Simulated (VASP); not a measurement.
A run of VASP 6.6.1:

INCAR

```
PREC = Accurate
ENCUT = 500
EDIFF = 1E-8
ISMEAR = 0
SIGMA = 0.01
LREAL = F
LASPH = T
NELM = 120
ALGO = Normal
ISIF = 2
LWAVE = F
LCHARG = T
GGA = CA
IBRION = 8
NSW = 1
GGA_COMPAT = F
```

Contents of KPOINTS:

```
Automatic mesh
0
Gamma
  8 8 8
```

POSCAR

```
GaAs
1.0
    0.0000000000      2.8268500000      2.8268500000
    2.8268500000      0.0000000000      2.8268500000
    2.8268500000      2.8268500000      0.0000000000
Ga As
1 1
Direct
    0.0000000000      0.0000000000      0.0000000000
    0.2500000000      0.2500000000      0.2500000000
```

Potentials or basis: VASP PAW LDA potentials, release 64 (Ga_d, As).

The run is started by

```console
$ cat potpaw_LDA.64/Ga_d/POTCAR potpaw_LDA.64/As/POTCAR > POTCAR
$ mpirun -np 1 vasp_std > vasp.out
```

Hardware: 1 thread of Intel(R) Xeon(R) Processor (Emerald Rapids) (shared host).

Task: How long does it take, and how much memory?

Result: Run time: 5 min on 1 thread of Intel(R) Xeon(R) Processor (Emerald Rapids), with other jobs on the host, peak memory 0.27 GiB. Counts: scf iterations 43, k points 29.
